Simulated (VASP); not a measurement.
# Sc (Fd-3m) in VASP: a series of runs

The runs below take Sc through density of states, electric field gradients, with PBE, r2SCAN.

Everything below comes from runs of VASP 6.6.1. Logs are shortened: lines on timing, memory, paths and dates and some standing lists are left out, and cuts for length are marked.

## 1. The cell of the first run

The structure is cubic, space group Fd-3m (No. 227). Conventional cell: a = 6.459 Å, b = 6.459 Å, c = 6.459 Å, α = 90.00°, β = 90.00°, γ = 90.00°. Sc (site symmetry -43m) has 4 Sc at 2.80 Å within 3.7 Å.

## 2. Density of states, PBE

The input, POSCAR:

```
Sc
1.0
    0.0000000000      3.2297234870      3.2297234870
    3.2297234870      0.0000000000      3.2297234870
    3.2297234870      3.2297234870      0.0000000000
Sc
2
Direct
    0.0000000000      0.0000000000      0.0000000000
    0.2500000000      0.2500000000      0.2500000000
```

The input, INCAR.step1:

```
SYSTEM = Sc
ALGO     = Normal         ! electronic algorithm
EDIFF    = 1E-6           ! SCF threshold, eV
ENCUT    = 520            ! plane-wave cutoff, eV
GGA      = PE             ! functional
ISIF     = 2              ! what is computed and relaxed
ISMEAR   = -1             ! smearing method
LASPH    = .True.         ! aspherical terms in the spheres
LCHARG   = .True.         ! write CHGCAR
LMAXMIX  = 4              ! l up to which the mixer works
LREAL    = .False.        ! projectors in reciprocal space
LWAVE    = .False.        ! write WAVECAR
NBANDS   = 18             ! bands
NELM     = 80             ! most SCF steps
PREC     = Accurate       ! precision mode
SIGMA    = 0.03           ! smearing width, eV
```

The input, KPOINTS.step1:

```
k-points
0
Gamma
  10 10 10
  0 0 0
```

The input, INCAR.step2:

```
SYSTEM = Sc
ALGO     = Normal         ! electronic algorithm
EDIFF    = 1E-6           ! SCF threshold, eV
ENCUT    = 520            ! plane-wave cutoff, eV
GGA      = PE             ! functional
ICHARG   = 11             ! starting density
ISIF     = 2              ! what is computed and relaxed
ISMEAR   = -5             ! smearing method
LASPH    = .True.         ! aspherical terms in the spheres
LCHARG   = .False.        ! write CHGCAR
LMAXMIX  = 4              ! l up to which the mixer works
LORBIT   = 11             ! projections on sites
LREAL    = .False.        ! projectors in reciprocal space
LWAVE    = .False.        ! write WAVECAR
NEDOS    = 1001           ! points of the DOS
NELM     = 80             ! most SCF steps
PREC     = Accurate       ! precision mode
SIGMA    = 0.03           ! smearing width, eV
```

The input, KPOINTS.step2:

```
k-points
0
Gamma
  15 15 15
  0 0 0
```

Potentials or basis: VASP PAW PBE potentials, release 64 (Sc_sv).

Launch:

```bash
cat potpaw_PBE.64/Sc_sv/POTCAR > POTCAR
cp INCAR.step1 INCAR
cp KPOINTS.step1 KPOINTS
mpirun -np 1 vasp_std > vasp.out
cp INCAR.step2 INCAR
cp KPOINTS.step2 KPOINTS
mpirun -np 1 vasp_std > vasp.out
```

OUTCAR:

```text
SYSTEM = Sc
   EDIFF = 1E-6
   ENCUT = 520
   GGA = PE
   ICHARG = 11
   ISIF = 2
   ISMEAR = -5
   LASPH = .True.
   LORBIT = 11
   LREAL = .False.
   NELM = 80
   PREC = Accurate

 ion  position               nearest neighbor table
   1  0.000  0.000  0.000-   2 2.80   2 2.80   2 2.80   2 2.80
   2  0.250  0.250  0.250-   1 2.80   1 2.80   1 2.80   1 2.80

  LATTYP: Found a face centered cubic cell.
 ALAT       =     6.4594469740

  Lattice vectors:

 A1 = (   0.0000000000,   3.2297234870,   3.2297234870)
 A2 = (   3.2297234870,   0.0000000000,   3.2297234870)
 A3 = (   3.2297234870,   3.2297234870,   0.0000000000)

Analysis of symmetry for initial positions (statically):
=====================================================================
 Subroutine PRICEL returns:
 Original cell was already a primitive cell.

 Routine SETGRP: Setting up the symmetry group for a
 face centered cubic supercell.

 Subroutine GETGRP returns: Found 48 space group operations
 (whereof 24 operations were pure point group operations)
 out of a pool of 48 trial point group operations.

The static configuration has the point symmetry T_d .
 The point group associated with its full space group is O_h .

Analysis of symmetry for dynamics (positions and initial velocities):
=====================================================================
 Subroutine PRICEL returns:
 Original cell was already a primitive cell.

 Routine SETGRP: Setting up the symmetry group for a
 face centered cubic supercell.

 Subroutine GETGRP returns: Found 48 space group operations
 (whereof 24 operations were pure point group operations)
 out of a pool of 48 trial point group operations.

The dynamic configuration has the point symmetry T_d .
 The point group associated with its full space group is O_h .

 Subroutine INISYM returns: Found 48 space group operations
 (whereof 24 operations are pure point group operations),
 and found     1 'primitive' translations

----------------------------------------------------------------------------------------

                                     Primitive cell

  volume of cell :      67.3792

  direct lattice vectors                    reciprocal lattice vectors
     0.000000000  3.229723487  3.229723487    -0.154812015  0.154812015  0.154812015
     3.229723487  0.000000000  3.229723487     0.154812015 -0.154812015  0.154812015
     3.229723487  3.229723487  0.000000000     0.154812015  0.154812015 -0.154812015

  length of vectors
     4.567518758  4.567518758  4.567518758     0.268142275  0.268142275  0.268142275

  position of ions in fractional coordinates (direct lattice)
     0.000000000  0.000000000  0.000000000
     0.250000000  0.250000000  0.250000000

  ion indices of the primitive-cell ions
   primitive index   ion index
                 1           1
                 2           2

----------------------------------------------------------------------------------------

 KPOINTS: k-points

Automatic generation of k-mesh.
 Grid dimensions read from file:
 generate k-points for:   15   15   15

 Generating k-lattice:

  Cartesian coordinates                     Fractional coordinates (reciprocal lattice)
    -0.010320801  0.010320801  0.010320801     0.066666667  0.000000000  0.000000000
     0.010320801 -0.010320801  0.010320801     0.000000000  0.066666667  0.000000000
     0.010320801  0.010320801 -0.010320801     0.000000000  0.000000000  0.066666667

  Length of vectors
     0.017876152  0.017876152  0.017876152

  Shift w.r.t. Gamma in fractional coordinates (k-lattice)
     0.000000000  0.000000000  0.000000000

 TETIRR: Found    484 inequivalent tetrahedra from    20250

 Subroutine IBZKPT returns following result:
 ===========================================

 Found    120 irreducible k-points:

 Following reciprocal coordinates:
            Coordinates               Weight
  0.000000  0.000000  0.000000      1.000000
  0.066667  0.000000  0.000000      8.000000
  0.133333  0.000000  0.000000      8.000000
  0.200000  0.000000  0.000000      8.000000
  0.266667  0.000000  0.000000      8.000000
  0.333333  0.000000  0.000000      8.000000
[... 16 lines left out ...]
  0.133333  0.133333  0.000000      6.000000
  0.200000  0.133333  0.000000     24.000000
 [... further k-points ...]
   k-points           NKPTS =    120   k-points in BZ     NKDIM =    120   number of bands    NBANDS=     15
   number of dos      NEDOS =   1001   number of ions     NIONS =      2
   total plane-waves  NPLWV =  46656
   dimension x,y,z NGX =    36 NGY =   36 NGZ =   36
   dimension x,y,z NGXF=    72 NGYF=   72 NGZF=   72
   ions per type =               2
   NGX,Y,Z   is equivalent  to a cutoff of  13.10, 13.10, 13.10 a.u.
   NGXF,Y,Z  is equivalent  to a cutoff of  26.21, 26.21, 26.21 a.u.
 SYSTEM =  Sc
   PREC   = accura    normal or accurate (medium, high low for compatibility)
   ISTART =      0    job   : 0-new  1-cont  2-samecut
   ICHARG =     11    charge: 1-file 2-atom 10-const
   ISPIN  =      1    spin polarized calculation?
   LNONCOLLINEAR =      F non collinear calculations
   LSORBIT =      F    spin-orbit coupling
   LASPH  =      T    aspherical Exc in radial PAW
   ENCUT  =  520.0 eV  38.22 Ry    6.18 a.u.   8.49  8.49  8.49*2*pi/ulx,y,z
   NELM   =     80;   NELMIN=  2; NELMDL=  0     # of ELM steps
   EDIFF  = 0.1E-05   stopping-criterion for ELM
   LREAL  =      F    real-space projection
   EDIFFG = 0.1E-04   stopping-criterion for IOM
   NSW    =      0    number of steps for IOM
   IBRION =     -1    ionic relax: 0-MD 1-quasi-New 2-CG
   NFREE  =      0    steps in history (QN), initial steepest desc. (CG)
   ISIF   =      2    stress and relaxation
   ISYM   =      2    0-nonsym 1-usesym 2-fastsym
   POTIM  = 0.5000    time-step for ionic-motion
   TEBEG  =    0.0;   TEEND  =   0.0 temperature during run
   PSTRESS=    0.0 pullay stress
   NELECT =      22.0000    total number of electrons
   NUPDOWN=      -1.0000    fix difference up-down
   EMIN   =  10.00;   EMAX   =-10.00  energy-range for DOS
   EFERMI =   0.00;   METHOD = LEGACY
   ISMEAR =    -5;   SIGMA  =   0.03  broadening in eV -4-tet -1-fermi 0-gaus
   EFERMI_NEDOS =   21; number of points for ismear=-14 and -15
   IALGO  =     38    algorithm
   IMIX   =      4    mixing-type and parameters
     AMIX     =   0.40;   BMIX     =  1.00
     AMIX_MAG =   1.60;   BMIX_MAG =  1.00
  volume/ion in A,a.u.               =      33.69       227.35
  Fermi-wavevector in a.u.,A,eV,Ry     =   1.127302  2.130292 17.290426  1.270810
  Thomas-Fermi vector in A             =   2.263988
   LORBIT       =     11    0 simple, 1 ext, 2 COOP (PROOUT), +10 PAW based schemes
   GGA     = PE    functional components
   LHFCALC =     F    Hartree Fock is set to
   AEXX    =    0.0000 exact exchange contribution
   IVDW    =     0    specifies the selected vdW correction
   LEPSILON=     F    determine dielectric tensor
   LRPA    =     F    only Hartree local field effects (RPA)
 non-spin polarized calculation
 Fermi weights with tetrahedron method with Bloechl corrections
  energy-cutoff  :      520.00
  volume of cell :       67.38
 maximum number of plane-waves:      1837
 NGX is ok and might be reduce to    36

 number of electron      22.0000002 magnetization

 Free energy of the ion-electron system (eV)
  ---------------------------------------------------
  ext. energy  EPLUGINS =         0.00000000
  ---------------------------------------------------
  free energy    TOTEN  =        -8.51800244 eV

  energy without entropy =       -8.51800244  energy(sigma->0) =       -8.51800244

 E-fermi :   1.8640     XC(G=0):  -8.4882

 val. band max:        1.8624298528   @ k =   0.3333   0.3333   0.0000
 cond. band min:       1.8652287060   @ k =  -0.4667   0.4000   0.0000
 fundamental gap:      0.0027988532
 Fermi energy:         1.8639600083

 k-point     1 :       0.0000    0.0000    0.0000
  band No.  band energies     occupation
      1     -48.0776      2.00000
      2     -47.8467      2.00000
      3     -26.8516      2.00000
      4     -26.8516      2.00000
      5     -26.8516      2.00000
      6     -26.4385      2.00000
      7     -26.4385      2.00000
      8     -26.4385      2.00000
      9      -2.2320      2.00000
     10       1.8609      2.00000
     11       1.8609      1.60127
     12       2.0909      0.00000
     13       2.0909      0.00000
     14       2.0909      0.00000
     15       3.4768      0.00000

 k-point     2 :       0.0667    0.0000    0.0000
  band No.  band energies     occupation
      1     -48.0758      2.00000
      2     -47.8486      2.00000
      3     -26.8539      2.00000
      4     -26.8539      2.00000
      5     -26.8514      2.00000
      6     -26.4391      2.00000
      7     -26.4362      2.00000
      8     -26.4362      2.00000
      9      -2.1772      2.00000
     10       1.8131      2.00000
     11       1.8131      2.17040
     12       2.0893      0.00000
     13       2.1601      0.00000
     14       2.1601      0.00000
     15       3.4065      0.00000

 k-point     3 :       0.1333    0.0000    0.0000
  band No.  band energies     occupation
      1     -48.0703      2.00000
      2     -47.8542      2.00000
      3     -26.8602      2.00000
      4     -26.8602      2.00000
      5     -26.8510      2.00000
      6     -26.4408      2.00000
      7     -26.4299      2.00000
      8     -26.4299      2.00000
      9      -2.0146      2.00000
     10       1.7446      2.00000
     11       1.7446      2.06266
     12       2.0876      0.00000
     13       2.2828      0.00000
     14       2.2828      0.00000
     15       3.1835      0.00000
[... 343 lines left out ...]
 k-point    23 :       0.1333    0.1333    0.0000
  band No.  band energies     occupation
      1     -48.0677      2.00000
      2     -47.8568      2.00000
      3     -26.8702      2.00000
      4     -26.8702      2.00000
      5     -26.8345      2.00000
      6     -26.4577      2.00000
      7     -26.4199      2.00000
      8     -26.4199      2.00000
      9      -1.9414      2.00000
     10       1.5173      2.00000
     11       1.9988      0.00000
     12       2.1544      0.00000
     13       2.1544      0.00000
     14       2.3824      0.00000
     15       3.0432      0.00000

 k-point    24 :       0.2000    0.1333    0.0000
  band No.  band energies     occupation
      1     -48.0612      2.00000
      2     -47.8634      2.00000
      3     -26.8795      2.00000
      4     -26.8794      2.00000
      5     -26.8268      2.00000
      6     -26.4666      2.00000
      7     -26.4108      2.00000
      8     -26.4106      2.00000
      9      -1.7460      2.00000
     10       1.4274      2.00000
     11       2.0132     -0.07105
     12       2.1713      0.00000
     13       2.2361      0.00000
     14       2.4714      0.00000
     15       2.8282      0.00000

 [... further k-points ...]
[... 5 lines left out ...]
  --------------------------------------------------------------------------------------
  -------------------------------------------------------------------------------------
  Total       -0.0257458     -0.0257458     -0.0257458      0.0000000      0.0000000      0.0000000
  in kB       -0.6121970     -0.6121970     -0.6121970      0.0000000      0.0000000      0.0000000
  external PRESSURE =      -0.6121970 kB  Pullay stress =       0.0000000 kB

 VOLUME and BASIS-vectors are now :
 -----------------------------------------------------------------------------
  energy-cutoff  :      520.00
  volume of cell :       67.38
      direct lattice vectors                 reciprocal lattice vectors
     0.000000000  3.229723487  3.229723487    -0.154812015  0.154812015  0.154812015
     3.229723487  0.000000000  3.229723487     0.154812015 -0.154812015  0.154812015
     3.229723487  3.229723487  0.000000000     0.154812015  0.154812015 -0.154812015

 POSITION                                       TOTAL-FORCE (eV/Angst)
 -----------------------------------------------------------------------------------
      0.00000      0.00000      0.00000         0.000000      0.000000      0.000000
      1.61486      1.61486      1.61486        -0.000000     -0.000000     -0.000000
 -----------------------------------------------------------------------------------
    total drift:                                0.000000      0.000000     -0.000000

  FREE ENERGIE OF THE ION-ELECTRON SYSTEM (eV)
  ---------------------------------------------------
  free  energy   TOTEN  =        -8.5180024358 eV

  energy  without entropy=       -8.5180024358  energy(sigma->0) =       -8.51800244

 total charge

# of ion       s       p       d       tot
------------------------------------------
    1        2.311   6.010   1.166   9.488
    2        2.311   6.010   1.166   9.488
--------------------------------------------------
tot          4.622  12.021   2.333  18.976
```

Run time: 3.1 min. Hardware: 1 thread of AMD EPYC 7R13, shared host; peak memory 0.23 GiB.

Results:

- Valence electrons inside the program's atomic spheres: Sc 9.49

Caveat: tetrahedron occupations give inexact forces and stress in metals.

## 3. Electric field gradients, r2SCAN

POSCAR is that of step 2.

The input, INCAR.step1:

```
SYSTEM = Sc
PREC = Accurate ; ENCUT = 520
ISMEAR = -1 ; SIGMA = 0.03
LREAL = .FALSE. ; LASPH = .TRUE.
NELM = 60 ; NBANDS = 18
GGA = PE ; ALGO = Normal
EDIFF = 1E-4 ; LWAVE = .TRUE.
LCHARG = .FALSE.
```

The input, INCAR.step2:

```
SYSTEM = Sc
PREC = Accurate ; ENCUT = 520
EDIFF = 1E-8 ; ISMEAR = -1
SIGMA = 0.03 ; LREAL = .FALSE.
LASPH = .TRUE. ; NELM = 60
ALGO = Normal ; ISIF = 2
LWAVE = .FALSE. ; LCHARG = .FALSE.
METAGGA = R2SCAN ; LMIXTAU = .TRUE.
LEFG = .TRUE. ; NBANDS = 18
ISTART = 1
```

The input, KPOINTS:

```
regular mesh
0
G
  10 10 10
  0 0 0
```

Potentials or basis: VASP PAW PBE potentials, release 64 (Sc_sv).

Launch:

```bash
cat potpaw_PBE.64/Sc_sv/POTCAR > POTCAR
cp INCAR.step1 INCAR
mpirun -np 1 vasp_std > vasp.out
cp INCAR.step2 INCAR
mpirun -np 1 vasp_std > vasp.out
```

OUTCAR:

```text
SYSTEM = Sc
   PREC = Accurate
   ENCUT = 520
   EDIFF = 1E-8
   ISMEAR = -1
   LREAL = .FALSE.
   LASPH = .TRUE.
   NELM = 60
   ISIF = 2
   METAGGA = R2SCAN
   ISTART = 1

 ion  position               nearest neighbor table
   1  0.000  0.000  0.000-   2 2.80   2 2.80   2 2.80   2 2.80
   2  0.250  0.250  0.250-   1 2.80   1 2.80   1 2.80   1 2.80

  LATTYP: Found a face centered cubic cell.
 ALAT       =     6.4594469740

  Lattice vectors:

 A1 = (   0.0000000000,   3.2297234870,   3.2297234870)
 A2 = (   3.2297234870,   0.0000000000,   3.2297234870)
[... 719 lines left out ...]
  free  energy   TOTEN  =       -18.3891876144 eV

  energy  without entropy=      -18.3767845152  energy(sigma->0) =      -18.38298606

 Electric field gradients (V/A^2)
---------------------------------------------------------------------
 ion       V_xx      V_yy      V_zz      V_xy      V_xz      V_yz
---------------------------------------------------------------------
   1      -0.000     0.000     0.000     0.000     0.000     0.000
   2       0.000     0.000     0.000     0.000     0.000     0.000
---------------------------------------------------------------------

 Electric field gradients after diagonalization (V/A^2)
 (convention: |V_zz| > |V_xx| > |V_yy|)
----------------------------------------------------------------------
 ion       V_xx      V_yy      V_zz     asymmetry (V_yy - V_xx)/ V_zz
----------------------------------------------------------------------
   1      -0.000    -0.000     0.000       0.000
   2      -0.000    -0.000     0.000       0.000
----------------------------------------------------------------------

           NMR quadrupolar parameters

 Cq : quadrupolar parameter    Cq=e*Q*V_zz/h
 eta: asymmetry parameters     (V_yy - V_xx)/ V_zz
 Q  : nuclear electric quadrupole moment in mb (millibarn)
----------------------------------------------------------------------
 ion       Cq(MHz)       eta       Q (mb)
----------------------------------------------------------------------
   1       0.000       0.000       1.000
   2       0.000       0.000       1.000
----------------------------------------------------------------------
```

Wall time 9.8 min (1 thread of AMD EPYC 7R13, shared host); peak memory 0.21 GiB.

Results:

* Free energy: -18.3892 eV
* Pressure: -0.7 GPa
* Band gap on the k mesh: zero (band 11 reaches 2.29 eV, above the bottom of band 12 at 1.76 eV)

Caveat: without QUAD_EFG the Cq values of the log hold for a quadrupole moment of 1 mb, not for the nuclei; the PAW data sets were made with another functional, which shifts forces and pressure a little.
